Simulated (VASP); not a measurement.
A run of VASP 6.6.1 is set up as follows.

INCAR

```
  PREC = Accurate
  ENCUT = 610
  EDIFF = 1E-6
  ISMEAR = 0
  SIGMA = 0.1
  LREAL = F
  LASPH = T
  NELM = 120
  ALGO = Normal
  ISIF = 2
  LWAVE = F
  LCHARG = F
  LDIPOL = T
  IDIPOL = 3
  DIPOL = 0.5 0.5 0.315
  GGA = PE
  NBANDS = 129
  GGA_COMPAT = F
  NELMDL = -8
```

The input KPOINTS:

```
Automatic mesh
0
Gamma
  5 5 1
```

The input POSCAR:

```
Cu12O
1.0
    5.1319544654      0.0000000000      0.0000000000
    0.0000000000      5.1319544654      0.0000000000
    0.0000000000      0.0000000000     19.0279314150
Cu O
12 1
Direct
    0.2500000000      0.2500000000      0.2102172807
    0.2500000000      0.7500000000      0.2102172807
    0.7500000000      0.2500000000      0.2102172807
    0.7500000000      0.7500000000      0.2102172807
    0.0000000000      0.0000000000      0.3029241254
    0.0000000000      0.5000000000      0.3029241254
    0.5000000000      0.0000000000      0.3029241254
    0.5000000000      0.5000000000      0.3029241254
    0.2500000000      0.2500000000      0.3956253179
    0.2500000000      0.7500000000      0.3956253179
    0.7500000000      0.2500000000      0.3956253179
    0.7500000000      0.7500000000      0.3956253179
    0.3333333333      0.5000000000      0.4598786130
```

Potentials or basis: VASP PAW PBE potentials, release 64 (Cu_sv_GW, O).

Run with:

```bash
$ cat potpaw_PBE.64/Cu_sv_GW/POTCAR potpaw_PBE.64/O/POTCAR > POTCAR
$ mpirun -np 1 vasp_std > vasp.out
```

(1) What does it give for the largest force?

(2) What does it give for the band gap on the k mesh?

Answers

(1) 0.695 eV/Å.

(2) zero (bands 117 and 118 overlap by 0.63 eV).

Time and hardware: the PBE single point behind this (13 atoms in its input) took 69 min (wall time) on one MPI rank of Intel Xeon Platinum 8259CL (Skylake/Cascade Lake). The host was shared with other jobs.
